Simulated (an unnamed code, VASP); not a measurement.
# Two plane-wave programs on Yb

```
CELL_PARAMETERS angstrom
0.00000 2.54000 2.54000
2.54000 0.00000 2.54000
2.54000 2.54000 0.00000
ATOMIC_POSITIONS crystal
Yb 0.00000 0.00000 0.00000
```

Alike in both runs: task single point; functional PBE; k mesh 17 × 17 × 17; occupations fermi-dirac, width 0.05 eV; collinear spin.

```csv
,VASP,unnamed code
version,VASP 6.6.1,unnamed code
potentials or method,"VASP PAW PBE potentials, release 64 (Yb)","plane waves (420 eV) with PAW, scalar-relativistic"
plane-wave cutoff (eV),520,420
valence electrons in the cell,24,24
```

```csv
,VASP,unnamed code,unnamed code less VASP
pressure (GPa),-0.7,1.8,+2.51
net moment per atom (μB),0.00,0.00,-0.001
```

The functional is the same, so the differences come from potentials, cutoffs and numerics. The unnamed code's warnings: given moment on shells, seeded moment not kept.

Neither program's run includes spin-orbit coupling.
